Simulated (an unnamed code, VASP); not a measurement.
Two plane-wave programs on Cd

The input INCAR:

```
PREC = Accurate
ENCUT = 520
EDIFF = 1E-8
ISMEAR = -1
SIGMA = 0.05
LREAL = F
LASPH = T
NELM = 80
ALGO = Normal
ISIF = 2
LWAVE = F
LCHARG = F
GGA = PE
LEFG = T
NBANDS = 19
```

File KPOINTS:

```
regular mesh
0
Gamma
  14 14 8
```

POSCAR

```
Cd
1.0
    3.0615656364      0.0000000000      0.0000000000
   -1.5307828182      2.6513936165      0.0000000000
    0.0000000000      0.0000000000      5.5917793960
Cd
2
Direct
    0.3333333333      0.6666666667      0.2500000000
    0.6666666667      0.3333333333      0.7714600741
```

Input for the unnamed code:

```yaml
crystal:
  lattice:
    - [3.0615656364, 0.0, 0.0]
    - [-1.5307828182, 2.6513936165, 0.0]
    - [0.0, 0.0, 5.591779396]
  atoms:
    - { symbol: Cd, position: [0.3333333333, 0.6666666667, 0.25] }
    - { symbol: Cd, position: [0.6666666667, 0.3333333333, 0.7714600741] }
kpoints:
  mp_grid: { grid: [14, 14, 8] }
scf:
  occupations: { method: fermi_dirac, width: 0.05 }
hamiltonian:
  xc: pbe
  pseudopotentials: { kind: paw }
output:
  forces: true
  stress: true
  eigenvalues: true
  efg: { contact_densities: true }
  write_density: true
  write_potential: true
  elf: true
  volumetric_format: npy
```

Alike in both runs: task electric field gradients; functional PBE; k mesh 14 × 14 × 8; occupations fermi-dirac, width 0.05 eV; no spin polarisation.

```csv
,VASP,unnamed code
version,VASP 6.6.1,unnamed code
potentials or method,"VASP PAW PBE potentials, release 64 (Cd)","PAW with the unnamed code's default frozen-core files, scalar-relativistic"
plane-wave cutoff (eV),520,420
valence electrons in the cell,24,40
```

```csv
,VASP,unnamed code,unnamed code less VASP
pressure (GPa),0.5,0.2,-0.27
"traceless stress, the component that is largest in VASP (GPa)",0.02,0.11,+0.099
rms of the force components (eV/Å),0.139,0.136,-0.0033
size of Vzz on the site where it differs most (V/Å²),57.2,53.9,-3.23
```

Atom by atom the forces differ by 0.003 eV/Å (rms over components). The functional is the same, so the differences come from potentials, cutoffs and numerics. VASP's potentials hold 24 valence electrons a cell and the unnamed code's 40, so a difference there can come from the potentials and not from the codes.

How long it took:

|  | unnamed code | VASP |
| --- | --- | --- |
| wall time | 5.4 s | not given |
| run on | 1 thread | 1 core |
| processor | Intel Xeon 6975P-C (Granite Rapids) | Intel Xeon 6975P-C (Granite Rapids) |
| launch command | `dft run input.yaml --threads 1 --pin off --max-ram 2048MiB --backend cpu --events-out ev --progress --plain --runs-dir out` | `mpirun -np 1 vasp_std > vasp.out` |

Each time is that of a single run on a shared host, so it is rough. A run may also have computed things that aren't shown. The unnamed code was a development build.
